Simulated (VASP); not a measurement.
# SrTiO3 (I4/mcm) in VASP: a series of runs, part 2 of 2

VASP 6.6.1. Earlier steps stand in the parts before.

**4. Relaxation of shape and atoms at fixed volume, PBEsol (10.34 Å³/atom)**

This run uses another cell than the first one, of 10.34 Å³/atom.

Contents of INCAR:

```
PREC = Accurate ; ENCUT = 600
EDIFF = 1E-6 ; ISMEAR = 0
SIGMA = 0.02 ; LREAL = F
LASPH = T ; NELM = 100
ALGO = Normal ; ISIF = 4
LWAVE = F ; LCHARG = F
GGA = PS ; IBRION = 2
NSW = 50 ; EDIFFG = -0.01
```

Contents of KPOINTS:

```
Automatic mesh
0
Gamma
  8 8 8
```

Contents of POSCAR:

```
SrTiO3
1.0
   -2.6208861125      2.6208861125      3.7649144457
    2.6208861125     -2.6208861125      3.7649144457
    2.6208861125      2.6208861125     -3.7649144457
Sr Ti O
2 2 6
Direct
    0.7500000000      0.2500000000      0.5000000000
    0.2500000000      0.7500000000      0.5000000000
    0.0000000000      0.0000000000      0.0000000000
    0.5000000000      0.5000000000      0.0000000000
    0.2500000000      0.2500000000      0.0000000000
    0.7500000000      0.7500000000      0.0000000000
    0.7140332296      0.2140332296      0.9280664592
    0.2140332296      0.2859667704      0.5000000000
    0.2859667704      0.7859667704      0.0719335408
    0.7859667704      0.7140332296      0.5000000000
```

Potentials or basis: VASP PAW PBE potentials, release 64 (Sr_sv, Ti_sv, O).

The run is started by

```
$ cat potpaw_PBE.64/Sr_sv/POTCAR potpaw_PBE.64/Ti_sv/POTCAR potpaw_PBE.64/O/POTCAR > POTCAR
$ mpirun -np 1 vasp_std > vasp.out
```

OUTCAR:

```text
PREC = Accurate
   ENCUT = 600
   EDIFF = 1E-6
   ISMEAR = 0
   LREAL = F
   LASPH = T
   NELM = 100
   ISIF = 4
   GGA = PS
   IBRION = 2
   NSW = 50
   EDIFFG = -0.01

 ion  position               nearest neighbor table
   1  0.750  0.250  0.500-   8 2.46   9 2.46  10 2.46   7 2.46   5 2.62   6 2.62   6 2.62   5 2.62
                            10 2.84   9 2.84   8 2.84   7 2.84   4 3.23   3 3.23   4 3.23   4 3.23
   2  0.250  0.750  0.500-   7 2.46   8 2.46  10 2.46   9 2.46   5 2.62   6 2.62   5 2.62   6 2.62
                             9 2.84  10 2.84   8 2.84   7 2.84   4 3.23   3 3.23   4 3.23   3 3.23
   3  0.000  0.000  0.000-   7 1.87   8 1.87   9 1.87  10 1.87   5 1.88   6 1.88   1 3.23   2 3.23
                             1 3.23   1 3.23   2 3.23   2 3.23   1 3.23   2 3.23
   4  0.500  0.500  0.000-   7 1.87   9 1.87  10 1.87   8 1.87   5 1.88   6 1.88   1 3.23   2 3.23
                             2 3.23   1 3.23   2 3.23   1 3.23   2 3.23   1 3.23
   5  0.250  0.250  0.000-   3 1.88   4 1.88   1 2.62   2 2.62   2 2.62   1 2.62
[... 572 lines left out ...]

 val. band max:        4.9711770712   @ k =  -0.2500   0.2500   0.0000
 cond. band min:       7.2864965496   @ k =   0.0000   0.0000   0.0000
 fundamental gap:      2.3153194784
 Fermi energy:         5.0829679249

 k-point     1 :       0.0000    0.0000    0.0000
  band No.  band energies     occupation
      1     -50.5220      2.00000
      2     -50.5115      2.00000
      3     -27.1090      2.00000
      4     -27.1090      2.00000
      5     -27.0904      2.00000
      6     -26.9811      2.00000
[... 1213 lines left out ...]
     47      11.9442      0.00000
     48      11.9442      0.00000

 [... further k-points ...]

------------------------ aborting loop because EDIFF is reached ----------------------------------------

  FORCE on cell =-STRESS in cart. coord.  units (eV):
  Direction    XX          YY          ZZ          XY          YZ          ZX
  --------------------------------------------------------------------------------------
  -------------------------------------------------------------------------------------
  Total       20.3343734     20.3343734     20.3360737      0.0000000      0.0000000     -0.0000000
  in kB      314.9415606    314.9415606    314.9678939      0.0000000      0.0000000     -0.0000000
  external PRESSURE =     314.9503384 kB  Pullay stress =       0.0000000 kB
[... 25 lines left out ...]
  FREE ENERGIE OF THE ION-ELECTRON SYSTEM (eV)
  ---------------------------------------------------
  free  energy   TOTEN  =       -82.7511619902 eV

  energy  without entropy=      -82.7511619902  energy(sigma->0) =      -82.75116199

 reached required accuracy - stopping structural energy minimisation
```

OSZICAR:

```text
N       E                     dE             d eps       ncg     rms          rms(c)
DAV:   1     0.111750271916E+04    0.11175E+04   -0.44320E+04  5664   0.208E+03
DAV:   2     0.813139261531E+02   -0.10362E+04   -0.98234E+03  6024   0.584E+02
DAV:   3    -0.920504785101E+02   -0.17336E+03   -0.16733E+03  7552   0.214E+02
DAV:   4    -0.100938287425E+03   -0.88878E+01   -0.88718E+01  8256   0.488E+01
[... 70 lines left out ...]
DAV:   2    -0.827512295791E+02    0.81192E-04   -0.55286E-04  6464   0.151E-01    0.547E-02
DAV:   3    -0.827511680698E+02    0.61509E-04   -0.21406E-04  6904   0.108E-01    0.209E-02
DAV:   4    -0.827511633437E+02    0.47262E-05   -0.32973E-05  6768   0.388E-02    0.114E-02
DAV:   5    -0.827511620320E+02    0.13117E-05   -0.17787E-05  6096   0.217E-02    0.321E-03
DAV:   6    -0.827511619902E+02    0.41848E-07   -0.15283E-06  4080   0.842E-03
   9 F= -.82751162E+02 E0= -.82751162E+02  d E =-.461740E-04
```

CONTCAR:

```text
SrTiO3
   1.00000000000000
    -2.6180627273609081    2.6180627273609081    3.7730391824447866
     2.6180627273609081   -2.6180627273609081    3.7730391824447866
     2.6180627273609081    2.6180627273609081   -3.7730391824447866
  Sr              Ti              O
     2     2     6
Direct
     0.7500000000000000    0.2500000000000000    0.5000000000000000
     0.2500000000000000    0.7500000000000000    0.5000000000000000
     0.0000000000000000    0.0000000000000000    0.0000000000000000
     0.5000000000000000    0.5000000000000000    0.0000000000000000
     0.2500000000000000    0.2500000000000000    0.0000000000000000
     0.7500000000000000    0.7500000000000000    0.0000000000000000
     0.7117813639963616    0.2117813639963616    0.9235627279927231
     0.2117813639963616    0.2882186360036385    0.5000000000000000
     0.2882186360036385    0.7882186360036384    0.0764372720072769
     0.7882186360036384    0.7117813639963616    0.5000000000000000

  0.00000000E+00  0.00000000E+00  0.00000000E+00
  0.00000000E+00  0.00000000E+00  0.00000000E+00
  0.00000000E+00  0.00000000E+00  0.00000000E+00
  0.00000000E+00  0.00000000E+00  0.00000000E+00
  0.00000000E+00  0.00000000E+00  0.00000000E+00
  0.00000000E+00  0.00000000E+00  0.00000000E+00
  0.00000000E+00  0.00000000E+00  0.00000000E+00
  0.00000000E+00  0.00000000E+00  0.00000000E+00
  0.00000000E+00  0.00000000E+00  0.00000000E+00
  0.00000000E+00  0.00000000E+00  0.00000000E+00
```

Run time: 39 min. Hardware: 1 thread of Oxide Virtual Turin-like, shared host; peak memory 0.44 GiB.

Results:

- Free energy: -82.7512 eV
- Energy gained by relaxing: 0.1 meV/atom
- Ionic steps: 9
- Pressure after relaxing: 31.5 GPa
- Band gap on the k mesh: 2.32 eV (least direct gap 2.34 eV)

The path:
```
step  energy change (eV)  largest force (eV/Å)  pressure (GPa)  volume (Å³)
   1              0.0000                0.0252           31.62       103.45
   2             -0.0002                0.0294           31.64       103.45
   3             -0.0003                0.0321           31.63       103.45
   4             -0.0004                0.0289           31.62       103.45
   5             -0.0008                0.0196           31.58       103.45
   6             -0.0011                0.0000           31.48       103.45
   7             -0.0011                0.0047           31.49       103.45
   8             -0.0011                0.0043           31.50       103.45
   9             -0.0011                0.0002           31.50       103.45
```

Final structure:
```
Sr Ti O
1.0
    -2.61806    2.61806    3.77304
     2.61806   -2.61806    3.77304
     2.61806    2.61806   -3.77304
Sr Ti O
2 2 6
Direct
  0.75000 0.25000 0.50000
  0.25000 0.75000 0.50000
  0.00000 0.00000 0.00000
  0.50000 0.50000 0.00000
  0.25000 0.25000 0.00000
  0.75000 0.75000 0.00000
  0.71178 0.21178 0.92356
  0.21178 0.28822 0.50000
  0.28822 0.78822 0.07644
  0.78822 0.71178 0.50000
```

Levels at points of the mesh, in eV from the valence-band top:
| k point | band 36 | band 37 | band 38 | band 39 | band 40 | band 41 | band 42 | band 43 | band 44 | band 45 |
| --- | --- | --- | --- | --- | --- | --- | --- | --- | --- | --- |
| (0.00, 0.00, 0.00) | -0.09 | -0.09 | -0.08 | -0.06 | -0.06 | 2.32 | 2.32 | 2.38 | 4.82 | 5.41 |
| (0.50, 0.00, 0.00) | -1.05 | -0.70 | -0.70 | -0.56 | -0.56 | 4.05 | 4.05 | 4.09 | 4.09 | 4.19 |
| (0.50, 0.50, 0.00) | -1.40 | -1.31 | -0.53 | -0.51 | -0.02 | 2.45 | 4.47 | 4.50 | 4.51 | 4.57 |
| (0.50, 0.50, 0.50) | -1.38 | -1.38 | -0.38 | -0.38 | -0.04 | 2.57 | 4.37 | 4.37 | 4.68 | 4.80 |

Caveat: the PAW data sets were made with another functional, which shifts forces and pressure a little.
